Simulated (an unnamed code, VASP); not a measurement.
One calculation of CsH, two programs

```
Cs H
1.0
     0.00000    3.25053    3.25053
     3.25053    0.00000    3.25053
     3.25053    3.25053    0.00000
Cs H
1 1
Cartesian
  0.0000 0.0000 0.0000
  3.2505 3.2505 3.2505
```

Alike in both runs: task relaxation of the atoms; functional r2SCAN; k mesh 8 × 8 × 8; occupations fermi-dirac, width 0.02 eV; no spin polarisation.

|  | VASP | unnamed code |
| --- | --- | --- |
| version | VASP 6.6.1 | unnamed code |
| potentials or method | VASP PAW PBE potentials, release 64 (Cs_sv, H) | PAW plane waves |
| plane-wave cutoff (eV) | 520 | 500 |
| valence electrons in the cell | 10 | 10 |

```tsv
	VASP	unnamed code	unnamed code less VASP
gap on the k mesh at the Fermi level, each at its own relaxed structure (eV)	2.72	2.74	+0.014
```

VASP's potentials were made for PBE, not for r2SCAN. The unnamed code's warnings: stress scf threshold loose.

Spin-orbit coupling is off throughout. Noted on VASP's run: the relaxation stopped at its first step, so nothing moved.

Run times:

- unnamed code: 3.8 s of wall time on 2 threads of an Intel Xeon Platinum 8488C (Sapphire Rapids), started by `dft run input.yaml --threads 2 --pin off --max-ram 5632MiB --backend cpu --events-out ev --progress --plain --runs-dir out`.

Each time is that of a single run on a host shared with other jobs, which can slow it. The unnamed code's time covers its whole relaxation. The unnamed code was a development build. These times show the scale of the cost.
